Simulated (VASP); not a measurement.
AlAs, 4 atoms in the cell. The cell holds a slab with vacuum, 4 atoms: a = 4.038 Å, b = 4.038 Å, c = 18.417 Å, α = 90.00°, β = 90.00°, γ = 120.00°. 

| Property | Result |
| --- | --- |
| Program | VASP 6.6.1 |
| Task | single point |
| Functional | PBE |
| Dispersion | D3(BJ) |
| Potentials or basis | VASP PAW PBE potentials, release 64 (Al, As) |
| Cutoff | 400 eV |
| k mesh | 9 × 9 × 1 |
| Occupations | gaussian, width 0.05 eV |
| Spin | no spin polarisation |
| Dipole correction | yes |
| Further INCAR settings | ALGO = Normal; EDIFF = 1e-06; NBANDS = 16; NELMDL = -8 |

Potentials or basis: VASP PAW PBE potentials, release 64 (Al, As).

Command:

```sh
$ cat potpaw_PBE.64/Al/POTCAR potpaw_PBE.64/As/POTCAR > POTCAR
$ mpirun -np 1 vasp_std > vasp.out
```

Hardware: 1 thread of Intel(R) Xeon(R) 6975P-C (Granite Rapids) (shared host).

Task: Estimate the wall time of this run.

Result: It took 30 s on 1 thread of Intel(R) Xeon(R) 6975P-C (Granite Rapids) (shared host), peak memory 0.29 GiB. Counts: scf iterations 25, k points 12.
